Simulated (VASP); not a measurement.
# LiH (Fm-3m) in VASP: further runs

The runs below take LiH through elastic constants, with PBE.

All numbers are computed with VASP 6.6.1; they aren't measurements. Logs are shortened: lines on timing, memory, paths and dates and some standing lists are left out, and cuts for length are marked.

**1. The cell of the first run**

Symmetry: Fm-3m, No. 225, cubic system. The conventional cell has a = 3.752 Å, b = 3.752 Å, c = 3.752 Å, α = 90.00°, β = 90.00°, γ = 90.00°. Li (site symmetry m-3m) has 6 H at 1.88 Å within 2.5 Å. H (site symmetry m-3m) has 6 Li at 1.88 Å within 2.5 Å.

**2. Elastic constants, PBE**

The input, INCAR:

```
PREC = Accurate
ENCUT = 600
EDIFF = 1E-8
ISMEAR = 0
SIGMA = 0.01
LREAL = False
LASPH = True
NELM = 100
ALGO = Normal
ISIF = 3
LWAVE = False
LCHARG = False
GGA = PE
NBANDS = 9
IBRION = 6
NFREE = 2
POTIM = 0.015
NSW = 1
```

The input, KPOINTS:

```
regular mesh
0
Gamma
  10 10 10
```

The input, POSCAR:

```
LiH
1.0
    0.0000000000      1.8760000000      1.8760000000
    1.8760000000      0.0000000000      1.8760000000
    1.8760000000      1.8760000000      0.0000000000
Li H
1 1
Direct
    0.0000000000      0.0000000000      0.0000000000
    0.5000000000      0.5000000000      0.5000000000
```

Potentials or basis: VASP PAW PBE potentials, release 64 (Li_sv, H).

Run with:

```sh
$ cat potpaw_PBE.64/Li_sv/POTCAR potpaw_PBE.64/H/POTCAR > POTCAR
$ mpirun -np 1 vasp_std > vasp.out
```

OUTCAR:

```text
PREC = Accurate
   ENCUT = 600
   EDIFF = 1E-8
   ISMEAR = 0
   LREAL = False
   LASPH = True
   NELM = 100
   ISIF = 3
   GGA = PE
   IBRION = 6
   NFREE = 2
   POTIM = 0.015
   NSW = 1

 ion  position               nearest neighbor table
   1  0.000  0.000  0.000-
   2  0.500  0.500  0.500-

  LATTYP: Found a face centered cubic cell.
 ALAT       =     3.7520000000

  Lattice vectors:

 A1 = (   0.0000000000,   1.8760000000,   1.8760000000)
 A2 = (   1.8760000000,   0.0000000000,   1.8760000000)
 A3 = (   1.8760000000,   1.8760000000,   0.0000000000)

Analysis of symmetry for initial positions (statically):
=====================================================================
 Subroutine PRICEL returns:
 Original cell was already a primitive cell.

 Routine SETGRP: Setting up the symmetry group for a
 face centered cubic supercell.

 Subroutine GETGRP returns: Found 48 space group operations
 (whereof 48 operations were pure point group operations)
 out of a pool of 48 trial point group operations.

The static configuration has the point symmetry O_h .

Analysis of symmetry for dynamics (positions and initial velocities):
=====================================================================
 Subroutine PRICEL returns:
 Original cell was already a primitive cell.

 Routine SETGRP: Setting up the symmetry group for a
 face centered cubic supercell.

 Subroutine GETGRP returns: Found 48 space group operations
 (whereof 48 operations were pure point group operations)
 out of a pool of 48 trial point group operations.

The dynamic configuration has the point symmetry O_h .

 Subroutine INISYM returns: Found 48 space group operations
 (whereof 48 operations are pure point group operations),
 and found     1 'primitive' translations

----------------------------------------------------------------------------------------

                                     Primitive cell

  volume of cell :      13.2047

  direct lattice vectors                    reciprocal lattice vectors
     0.000000000  1.876000000  1.876000000    -0.266524520  0.266524520  0.266524520
     1.876000000  0.000000000  1.876000000     0.266524520 -0.266524520  0.266524520
     1.876000000  1.876000000  0.000000000     0.266524520  0.266524520 -0.266524520

  length of vectors
     2.653064643  2.653064643  2.653064643     0.461634011  0.461634011  0.461634011

  position of ions in fractional coordinates (direct lattice)
     0.000000000  0.000000000  0.000000000
     0.500000000  0.500000000  0.500000000

  ion indices of the primitive-cell ions
   primitive index   ion index
                 1           1
                 2           2

----------------------------------------------------------------------------------------

 KPOINTS: regular mesh

Automatic generation of k-mesh.
 Grid dimensions read from file:
 generate k-points for:   10   10   10

 Generating k-lattice:

  Cartesian coordinates                     Fractional coordinates (reciprocal lattice)
    -0.026652452  0.026652452  0.026652452     0.100000000  0.000000000  0.000000000
     0.026652452 -0.026652452  0.026652452     0.000000000  0.100000000  0.000000000
     0.026652452  0.026652452 -0.026652452     0.000000000  0.000000000  0.100000000

  Length of vectors
     0.046163401  0.046163401  0.046163401

  Shift w.r.t. Gamma in fractional coordinates (k-lattice)
     0.000000000  0.000000000  0.000000000

 Subroutine IBZKPT returns following result:
 ===========================================

 Found     47 irreducible k-points:

 Following reciprocal coordinates:
            Coordinates               Weight
  0.000000  0.000000  0.000000      1.000000
  0.100000  0.000000  0.000000      8.000000
  0.200000  0.000000  0.000000      8.000000
  0.300000  0.000000  0.000000      8.000000
  0.400000  0.000000  0.000000      8.000000
[... 45 lines left out ...]
   ISYM   =      2    0-nonsym 1-usesym 2-fastsym
   POTIM  = 0.0150    time-step for ionic-motion
   TEBEG  =    0.0;   TEEND  =   0.0 temperature during run
   PSTRESS=    0.0 pullay stress
   NELECT =       4.0000    total number of electrons
   NUPDOWN=      -1.0000    fix difference up-down
   EMIN   =  10.00;   EMAX   =-10.00  energy-range for DOS
   EFERMI =   0.00;   METHOD = LEGACY
   ISMEAR =     0;   SIGMA  =   0.01  broadening in eV -4-tet -1-fermi 0-gaus
   EFERMI_NEDOS =   21; number of points for ismear=-14 and -15
   IALGO  =     38    algorithm
   IMIX   =      4    mixing-type and parameters
     AMIX     =   0.40;   BMIX     =  1.00
     AMIX_MAG =   1.60;   BMIX_MAG =  1.00
  volume/ion in A,a.u.               =       6.60        44.55
  Fermi-wavevector in a.u.,A,eV,Ry     =   1.099475  2.077706 16.447336  1.208845
  Thomas-Fermi vector in A             =   2.235870
   LORBIT       =      0    0 simple, 1 ext, 2 COOP (PROOUT), +10 PAW based schemes
   GGA     = PE    functional components
   LHFCALC =     F    Hartree Fock is set to
   AEXX    =    0.0000 exact exchange contribution
   IVDW    =     0    specifies the selected vdW correction
   LEPSILON=     F    determine dielectric tensor
   LRPA    =     F    only Hartree local field effects (RPA)
 finite differences with symmetry
 non-spin polarized calculation
 Gauss-broadening in eV      SIGMA  =   0.01
  energy-cutoff  :      600.00
  volume of cell :       13.20
 maximum number of plane-waves:       459
 NGX is ok and might be reduce to    24
   NGX = 11   NGY = 11   NGZ = 11

--------------------------------------- Ionic step        1  -------------------------------------------

 number of electron       3.9999998 magnetization

 Free energy of the ion-electron system (eV)
  ---------------------------------------------------
  ext. energy  EPLUGINS =         0.00000000
  ---------------------------------------------------
  free energy    TOTEN  =        -6.04983904 eV

  energy without entropy =       -6.04983904  energy(sigma->0) =       -6.04983904

------------------------ aborting loop because EDIFF is reached ----------------------------------------

  FORCE on cell =-STRESS in cart. coord.  units (eV):
  Direction    XX          YY          ZZ          XY          YZ          ZX
  --------------------------------------------------------------------------------------
  -------------------------------------------------------------------------------------
  Total        0.7984961      0.7984961      0.7984961     -0.0000000     -0.0000000      0.0000000
  in kB       96.8846261     96.8846261     96.8846261     -0.0000000     -0.0000000      0.0000000
  external PRESSURE =      96.8846261 kB  Pullay stress =       0.0000000 kB
[... 89 lines left out ...]
  FREE ENERGIE OF THE ION-ELECTRON SYSTEM (eV)
  ---------------------------------------------------
  free  energy   TOTEN  =        -6.0363480455 eV

  energy  without entropy=       -6.0363480455  energy(sigma->0) =       -6.03634805

[... ionic steps 4 to 14 ...]

--------------------------------------- Ionic step       15  -------------------------------------------

 number of electron       3.9999999 magnetization

------------------------ aborting loop because EDIFF is reached ----------------------------------------
[... 67 lines left out ...]
--------------------------------------- Ionic step       17  -------------------------------------------

 number of electron       3.9999998 magnetization

 Free energy of the ion-electron system (eV)
  ---------------------------------------------------
  ext. energy  EPLUGINS =         0.00000000
  ---------------------------------------------------
  free energy    TOTEN  =        -6.04961200 eV

  energy without entropy =       -6.04961200  energy(sigma->0) =       -6.04961200

 E-fermi :   1.2310     XC(G=0):  -9.1724

 val. band max:        1.1205961749   @ k =   0.5000   0.5000   0.0000
 cond. band min:       3.9164213880   @ k =   0.5000   0.5000   0.0000
 fundamental gap:      2.7958252131
 Fermi energy:         1.2310234400

 k-point     1 :       0.0000    0.0000    0.0000
  band No.  band energies     occupation
      1     -43.0626      2.00000
      2      -5.0877      2.00000
      3      19.9412      0.00000
      4      21.1502      0.00000
      5      21.1502      0.00000
      6      21.1642      0.00000
      7      26.2536      0.00000
      8      26.2537      0.00000
      9      26.2550      0.00000
[... 265 lines left out ...]
 k-point    24 :       0.4000    0.3000    0.0000
  band No.  band energies     occupation
      1     -42.9613      2.00000
      2      -1.6792      2.00000
      3       8.4077      0.00000
      4      12.5673      0.00000
      5      14.0772      0.00000
      6      19.1354      0.00000
      7      21.3290      0.00000
      8      34.6359      0.00000
      9      34.9415      0.00000

 [... further k-points ...]
[... 5 lines left out ...]
  --------------------------------------------------------------------------------------
  -------------------------------------------------------------------------------------
  Total        0.8011354      0.7979276      0.7979276     -0.0000000      0.0000000      0.0000000
  in kB       97.2048622     96.8156497     96.8156497     -0.0000000      0.0000000      0.0000000
  external PRESSURE =      96.9453872 kB  Pullay stress =       0.0000000 kB
[... 17 lines left out ...]
  FREE ENERGIE OF THE ION-ELECTRON SYSTEM (eV)
  ---------------------------------------------------
  free  energy   TOTEN  =        -6.0496119954 eV

  energy  without entropy=       -6.0496119954  energy(sigma->0) =       -6.04961200

 INTERNAL STRAIN TENSORS FROM STRAINED CELLS
 ============================================

 INTERNAL STRAIN TENSOR FOR ION    1 for displacements in x,y,z  (eV/Angst):
          X           Y           Z          XY          YZ          ZX
  --------------------------------------------------------------------------------
  x     0.00000     0.00000    -0.00000    -0.00000     0.00000     0.00000
  y    -0.00000     0.00000     0.00000    -0.00000    -0.00000     0.00000
  z     0.00000     0.00000     0.00000     0.00000     0.00000     0.00000

 INTERNAL STRAIN TENSORS FROM DISPLACED ATOMS
 ============================================

 INTERNAL STRAIN TENSOR FOR ION    1 for displacements in x,y,z  (eV/Angst):
          X           Y           Z          XY          YZ          ZX
  --------------------------------------------------------------------------------
  x     0.00000     0.00000     0.00000     0.00000     0.00000     0.00000
  y     0.00000     0.00000     0.00000     0.00000     0.00000     0.00000
  z     0.00000     0.00000     0.00000     0.00000     0.00000     0.00000

 INTERNAL STRAIN TENSOR FOR ION    2 for displacements in x,y,z  (eV/Angst):
          X           Y           Z          XY          YZ          ZX
  --------------------------------------------------------------------------------
  x     0.00000     0.00000     0.00000     0.00000     0.00000     0.00000
  y     0.00000     0.00000     0.00000     0.00000     0.00000     0.00000
  z     0.00000     0.00000     0.00000     0.00000     0.00000     0.00000

 Eigenvectors and eigenvalues of the dynamical matrix
 ----------------------------------------------------

   1 f  =   23.746141 THz   149.201406 2PiTHz  792.086015 cm-1    98.206105 meV
             X         Y         Z           dx          dy          dz
      0.000000  0.000000  0.000000     0.000000    0.352588    0.000000
      1.876000  1.876000  1.876000     0.000000   -0.935779    0.000000
[... 21 lines left out ...]
   6 f/i=    0.018892 THz     0.118704 2PiTHz    0.630181 cm-1     0.078132 meV
             X         Y         Z           dx          dy          dz
      0.000000  0.000000  0.000000     0.000000   -0.935779    0.000000
      1.876000  1.876000  1.876000     0.000000   -0.352588    0.000000

--------------------------------------------------------------------------------------------------------

 ELASTIC MODULI CONTR FROM IONIC RELAXATION (kBar)
 Direction    XX          YY          ZZ          XY          YZ          ZX
 --------------------------------------------------------------------------------
 XX           0.0000      0.0000      0.0000      0.0000      0.0000      0.0000
 YY           0.0000      0.0000      0.0000      0.0000      0.0000      0.0000
 ZZ           0.0000      0.0000      0.0000      0.0000      0.0000      0.0000
 XY           0.0000      0.0000      0.0000      0.0000      0.0000      0.0000
 YZ           0.0000      0.0000      0.0000      0.0000      0.0000      0.0000
 ZX           0.0000      0.0000      0.0000      0.0000      0.0000      0.0000
 --------------------------------------------------------------------------------

 TOTAL ELASTIC MODULI (kBar)
 Direction    XX          YY          ZZ          XY          YZ          ZX
 --------------------------------------------------------------------------------
 XX        1470.1126    113.6093    113.6093     -0.0000      0.0000      0.0000
 YY         113.6093   1470.1126    113.6093     -0.0000     -0.0000     -0.0000
 ZZ         113.6093    113.6093   1470.1126      0.0000     -0.0000     -0.0000
 XY          -0.0000     -0.0000      0.0000    594.8287      0.0000      0.0000
 YZ           0.0000     -0.0000     -0.0000      0.0000    594.8287      0.0000
 ZX           0.0000     -0.0000     -0.0000      0.0000      0.0000    594.8287
 --------------------------------------------------------------------------------
```

It took 4.5 min on 1 thread of Intel Xeon 8259CL, shared host; peak memory 0.2 GiB.

Results:

```yaml
Elastic_constants_C11_C12_C44: 157, 21, 59 GPa
Voigt_bulk_modulus: 66 GPa
Highest_phonon_frequency_at_Γ: 792 cm⁻¹
```

Phonon frequencies in cm⁻¹ (negative: imaginary):
| q point | frequencies |
| --- | --- |
| (0.000, 0.000, 0.000) | -1 -1 -1 792 792 792 |

Elastic tensor in Voigt notation (GPa, in the Cartesian axes of the cell as first typed):
```
157  21  21   0   0   0
 21 157  21   0   0   0
 21  21 157   0   0   0
  0   0   0  59   0   0
  0   0   0   0  59   0
  0   0   0   0   0  59
```

Clamped-ion elastic tensor (GPa):
```
157  21  21   0   0   0
 21 157  21   0   0   0
 21  21 157   0   0   0
  0   0   0  59   0   0
  0   0   0   0  59   0
  0   0   0   0   0  59
```

Note on the elastic constants: the cell is under a pressure of 9.7 GPa, the mean of the first three numbers on the first "in kB" line of OUTCAR. By the convention of its IBRION = 6 tables, VASP leaves the pressure out of the nine constants of the upper-left block (C11, C12, …, C33). The slopes of stress against strain, which give the moduli and decide stability, include it. So 9.7 GPa was added to those nine, and the others, such as C44, are unchanged. That makes C11 157 GPa in place of 147, and the Voigt bulk modulus 66 GPa in place of 57. The table in the OUTCAR excerpt is as VASP printed it.

Caveat: the cell is under stress, which shifts elastic constants; the cutoff is under 1.25 times the usual one of these potentials, so pressure, stress and relaxed cells hold a basis-set (Pulay) error.

[end of part 1 of 2]
